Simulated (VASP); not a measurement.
# Pt3F in VASP: a series of runs, part 2 of 2

VASP 6.6.1. Earlier steps stand in the parts before.

**3. Single point, LDA, collinear spin**

The input, INCAR:

```
PREC = Accurate
ENCUT = 520
EDIFF = 1E-6
ISMEAR = 0
SIGMA = 0.1
LREAL = False
LASPH = True
NELM = 150
ALGO = Normal
ISIF = 2
LWAVE = False
LCHARG = False
ISPIN = 2
MAGMOM = 0 0 0 1
LORBIT = 11
LMAXMIX = 4
LDIPOL = True
IDIPOL = 3
DIPOL = 0.5 0.5 0.331
NBANDS = 30
```

The input, KPOINTS:

```
Automatic mesh
0
Gamma
  10 10 1
```

The input, POSCAR:

```
Pt3F
1.0
    2.7531447025      0.0000000000      0.0000000000
    0.0000000000      2.7531447025      0.0000000000
    0.0000000000      0.0000000000     20.7717313221
Pt F
3 1
Direct
    0.5000000000      0.5000000000      0.1925694078
    0.0000000000      0.0000000000      0.2833832765
    0.5000000000      0.5000000000      0.3741494246
    1.0000000000      0.5000000000      0.4747669402
```

Potentials or basis: VASP PAW LDA potentials, release 64 (Pt, F).

Started as:

```bash
cat potpaw_LDA.64/Pt/POTCAR potpaw_LDA.64/F/POTCAR > POTCAR
mpirun -np 1 vasp_std > vasp.out
```

OUTCAR:

```text
PREC = Accurate
   ENCUT = 520
   EDIFF = 1E-6
   ISMEAR = 0
   LREAL = False
   LASPH = True
   NELM = 150
   ISIF = 2
   ISPIN = 2
   LORBIT = 11

 ion  position               nearest neighbor table
   1  0.500  0.500  0.193-   2 2.71   2 2.71   2 2.71   2 2.71
   2  0.000  0.000  0.283-   3 2.71   3 2.71   3 2.71   3 2.71   1 2.71   1 2.71   1 2.71   1 2.71

   3  0.500  0.500  0.374-   4 2.50   4 2.50   2 2.71   2 2.71   2 2.71   2 2.71
   4  0.000  0.500  0.475-   3 2.50   3 2.50

  LATTYP: Found a simple tetragonal cell.
 ALAT       =     2.7531447025
 C/A-ratio  =     7.5447292339

  Lattice vectors:

 A1 = (   2.7531447025,   0.0000000000,   0.0000000000)
 A2 = (   0.0000000000,   2.7531447025,   0.0000000000)
 A3 = (   0.0000000000,   0.0000000000,  20.7717313221)
[... 1799 lines left out ...]

 vacuum level on the upper side and lower side of the slab       (xc-potential included)         2.132        -2.149

  FORCE on cell =-STRESS in cart. coord.  units (eV):
  Direction    XX          YY          ZZ          XY          YZ          ZX
  --------------------------------------------------------------------------------------
  -------------------------------------------------------------------------------------
  Total       -3.8910611     -2.7875537     -6.0732451      0.0000000      0.0000000      0.0000000
  in kB      -39.5956853    -28.3663239    -61.8017277      0.0000000      0.0000000      0.0000000
  external PRESSURE =     -43.2545790 kB  Pullay stress =       0.0000000 kB

 VOLUME and BASIS-vectors are now :
 -----------------------------------------------------------------------------
  energy-cutoff  :      520.00
  volume of cell :      157.45
      direct lattice vectors                 reciprocal lattice vectors
     2.753144703  0.000000000  0.000000000     0.363221010  0.000000000  0.000000000
     0.000000000  2.753144703  0.000000000     0.000000000  0.363221010  0.000000000
     0.000000000  0.000000000 20.771731322     0.000000000  0.000000000  0.048142352

 POSITION                                       TOTAL-FORCE (eV/Angst)
 -----------------------------------------------------------------------------------
      1.37657      1.37657      4.00000         0.000000      0.000000      0.049979
      0.00000      0.00000      5.88636         0.000000      0.000000     -0.082776
      1.37657      1.37657      7.77173         0.000000      0.000000      2.895881
      0.00000      1.37657      9.86173         0.000000      0.000000     -2.863084
 -----------------------------------------------------------------------------------
    total drift:                               -0.000000      0.000000     -0.000290

  FREE ENERGIE OF THE ION-ELECTRON SYSTEM (eV)
  ---------------------------------------------------
  free  energy   TOTEN  =       -23.3077539993 eV

  energy  without entropy=      -23.2655317913  energy(sigma->0) =      -23.28664290

 vacuum level on the upper side and lower side of the slab         8.023         3.632

 total charge

# of ion       s       p       d       tot
------------------------------------------
    1        0.645   0.455   8.057   9.157
    2        0.656   0.671   8.054   9.381
    3        0.593   0.478   7.958   9.029
    4        1.747   4.106   0.000   5.852
--------------------------------------------------
tot          3.641   5.710  24.069  33.420

 magnetization (x)

# of ion       s       p       d       tot
------------------------------------------
    1        0.000   0.000  -0.000  -0.000
    2        0.000   0.000  -0.000  -0.000
    3        0.000   0.000  -0.000  -0.000
    4       -0.000  -0.000   0.000  -0.000
--------------------------------------------------
tot          0.000  -0.000  -0.000  -0.000
```

OSZICAR:

```text
N       E                     dE             d eps       ncg     rms          rms(c)
DAV:   1     0.248777465796E+03    0.24878E+03   -0.16620E+04  4320   0.105E+03
DAV:   2    -0.136710899895E+02   -0.26245E+03   -0.24489E+03  5164   0.240E+02
DAV:   3    -0.272059649575E+02   -0.13535E+02   -0.13310E+02  5136   0.563E+01
DAV:   4    -0.273594232964E+02   -0.15346E+00   -0.15340E+00  4882   0.646E+00
[... 29 lines left out ...]
DAV:  34    -0.233077396220E+02   -0.18216E-04   -0.11080E-05  3790   0.113E-02    0.122E-02
DAV:  35    -0.233077461393E+02   -0.65173E-05   -0.18519E-06  3538   0.677E-03    0.603E-03
DAV:  36    -0.233077518077E+02   -0.56684E-05   -0.18025E-06  3276   0.711E-03    0.233E-03
DAV:  37    -0.233077536709E+02   -0.18632E-05   -0.17672E-07  3438   0.215E-03    0.210E-03
DAV:  38    -0.233077539993E+02   -0.32837E-06   -0.10187E-07  3196   0.145E-03
   1 F= -.23307754E+02 E0= -.23286643E+02  d E =-.422222E-01  mag=    -0.0002
```

Wall time 5.8 min (1 thread of Intel Xeon 6975P-C (Granite Rapids), shared host); peak memory 0.39 GiB.

What came out:

* Free energy: -23.3078 eV
* Largest force: 2.896 eV/Å
* Net moment: 0.00 μB per cell
* Valence electrons inside the program's atomic spheres: Pt 9.16, 9.38, 9.03; F 5.85

Forces on the atoms (eV/Å):
```
Pt   0.000  0.000  0.050
Pt   0.000  0.000 -0.083
Pt   0.000  0.000  2.896
F    0.000  0.000 -2.863
```

Levels at points of the mesh, in eV from the Fermi level:
Spin up:
| k point | band 15 | band 16 | band 17 | band 18 | band 19 | band 20 | band 21 | band 22 | band 23 | band 24 |
| --- | --- | --- | --- | --- | --- | --- | --- | --- | --- | --- |
| (0.00, 0.00, 0.00) | -1.55 | -0.63 | -0.46 | -0.42 | 0.05 | 0.20 | 0.26 | 0.69 | 4.11 | 6.07 |
| (0.50, 0.00, 0.00) | -0.88 | -0.46 | -0.21 | -0.09 | -0.05 | 1.22 | 1.80 | 2.26 | 4.29 | 5.73 |
| (0.00, 0.50, 0.00) | -1.32 | -0.50 | -0.36 | -0.07 | 0.19 | 0.93 | 1.83 | 1.92 | 4.29 | 6.34 |
| (0.50, 0.50, 0.00) | -0.12 | 0.05 | 0.32 | 0.76 | 0.93 | 3.66 | 4.03 | 7.67 | 8.02 | 8.05 |
Spin down:
| k point | band 16 | band 17 | band 18 | band 19 | band 20 | band 21 | band 22 | band 23 |
| --- | --- | --- | --- | --- | --- | --- | --- | --- |
| (0.00, 0.00, 0.00) | -0.63 | -0.46 | -0.42 | 0.05 | 0.20 | 0.26 | 0.69 | 4.11 |
| (0.50, 0.00, 0.00) | -0.46 | -0.21 | -0.10 | -0.05 | 1.22 | 1.80 | 2.26 | 4.29 |
| (0.00, 0.50, 0.00) | -0.50 | -0.36 | -0.07 | 0.19 | 0.93 | 1.83 | 1.92 | 4.29 |
| (0.50, 0.50, 0.00) | 0.05 | 0.32 | 0.76 | 0.93 | 3.66 | 4.03 | 7.67 | 8.02 |

Caveat: spin-orbit coupling is left out, which moves the levels of the heavy elements.
